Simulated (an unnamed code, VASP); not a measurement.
C in VASP and in the unnamed code

```
CELL_PARAMETERS angstrom
0.00000 2.13410 3.39788
1.23278 0.00000 3.39788
1.23278 2.13410 0.00000
ATOMIC_POSITIONS crystal
C 0.18427 0.81573 0.18427
C 0.81573 0.18427 0.81573
```

Alike in both runs: task single point; functional PBE; dispersion D3(BJ); k mesh 16 × 16 × 16; occupations gaussian, width 0.03 eV; no spin polarisation.

|  | VASP | unnamed code |
| --- | --- | --- |
| version | VASP 6.6.1 | unnamed code |
| potentials or method | VASP PAW PBE potentials, release 64 (C) | scalar-relativistic, plane waves, PAW |
| plane-wave cutoff (eV) | 520 | 520 |
| valence electrons in the cell | 8 | 8 |

```tsv
	VASP	unnamed code	unnamed code less VASP
gap on the k mesh at the Fermi level (eV)	0.05	0.05	-0.002
least direct gap on the mesh (eV)	0.05	0.05	-0.002
pressure (GPa)	8.7	8.4	-0.29
traceless stress, the component that is largest in VASP (GPa)	18.79	18.35	-0.436
rms of the force components (eV/Å)	3.788	3.784	-0.0042
```

Atom by atom the forces differ by 0.004 eV/Å (rms over components).

Time and hardware:

|  | VASP | unnamed code |
| --- | --- | --- |
| wall time | not given | 3.3 s |
| run on | 1 core | 1 thread |
| processor | Intel Xeon 6975P-C (Granite Rapids) | AMD EPYC 9R45 (Zen 5) |
| launch command | `mpirun -np 1 vasp_std > vasp.out` | `dft run input.yaml --threads 1 --pin off --max-ram 2048MiB --backend cpu --events-out ev --progress --plain --runs-dir out` |

Each run was timed once on a host shared with other jobs, which can slow it. A time includes anything else that the run computed. The unnamed code was a development build. These times show the scale of the cost.
